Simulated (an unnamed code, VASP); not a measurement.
## One calculation of FeS2, two programs

File INCAR:

```
SYSTEM = FeS2
PREC = Accurate ; ENCUT = 600
EDIFF = 1E-6 ; ISMEAR = 0
SIGMA = 0.01 ; LREAL = .FALSE.
LASPH = .TRUE. ; NELM = 120
ALGO = Normal ; ISIF = 2
LWAVE = .FALSE. ; LCHARG = .FALSE.
GGA = PE ; NBANDS = 29
GGA_COMPAT = .FALSE.
```

Contents of KPOINTS:

```
regular mesh
0
G
  6 4 6
  0 0 0
```

File POSCAR:

```
FeS2
1.0
    4.3941216811      0.0000000000      0.0000000000
    0.0000000000      5.3549083549      0.0000000000
    0.0000000000      0.0000000000      3.3552764969
Fe S
2 4
Direct
    0.5000000000      0.5000000000      0.5000000000
    0.0000000000      0.0000000000      0.0000000000
    0.2937551967      0.8751795101      0.5000000000
    0.7062448033      0.1248204899      0.5000000000
    0.2062448033      0.3751795101      0.0000000000
    0.7937551967      0.6248204899      0.0000000000
```

Input for the unnamed code:

```yaml
crystal:
  lattice:
    - [4.3941216811, 0.0, 0.0]
    - [0.0, 5.3549083549, 0.0]
    - [0.0, 0.0, 3.3552764969]
  atoms:
    - { symbol: Fe, position: [0.5, 0.5, 0.5] }
    - { symbol: Fe, position: [0.0, 0.0, 0.0] }
    - { symbol: S, position: [0.2937551967, 0.8751795101, 0.5] }
    - { symbol: S, position: [0.7062448033, 0.1248204899, 0.5] }
    - { symbol: S, position: [0.2062448033, 0.3751795101, 0.0] }
    - { symbol: S, position: [0.7937551967, 0.6248204899, 0.0] }
kpoints:
  mp_grid: { grid: [6, 4, 6] }
hamiltonian:
  xc: pbe
scf:
  occupations: { method: fixed }
  n_extra_bands: 5
output:
  forces: true
  stress: true
  eigenvalues: true
```

Alike in both runs: task single point; functional PBE; k mesh 6 × 4 × 6; no spin polarisation.

|  | VASP | unnamed code |
| --- | --- | --- |
| version | VASP 6.6.1 | unnamed code |
| potentials or method | VASP PAW PBE potentials, release 64 (Fe, S) | plane waves, PAW |
| plane-wave cutoff (eV) | 600 | 420 |
| occupations | gaussian, width 0.01 eV | fixed |
| valence electrons in the cell | 40 | 56 |

|  | VASP | unnamed code | unnamed code less VASP |
| --- | --- | --- | --- |
| gap on the k mesh at the Fermi level (eV) | 0.97 | 1.00 | +0.024 |
| pressure (GPa) | 5.1 | 5.0 | -0.15 |
| traceless stress, the component that is largest in VASP (GPa) | -0.44 | -0.29 | +0.144 |
| rms of the force components (eV/Å) | 0.054 | 0.024 | -0.0293 |

Atom by atom the forces differ by 0.032 eV/Å (rms over components). VASP's potentials hold 40 valence electrons a cell and the unnamed code's 56, so a difference there can come from the potentials and not from the codes.

Cost of the runs:

|  | unnamed code | VASP |
| --- | --- | --- |
| wall time | 4.4 s | not given |
| run on | 2 threads | 1 core |
| processor | Arm Neoverse V1 | Intel Xeon 6975P-C (Granite Rapids) |
| launch command | `dft run input.yaml --threads 2 --pin off --max-ram 3686MiB --backend cpu --events-out ev --progress --plain --runs-dir out` | `mpirun -np 1 vasp_std > vasp.out` |

Each run was timed once on a shared host, so it is rough. A time includes anything else that the run computed. The unnamed code was a development build.
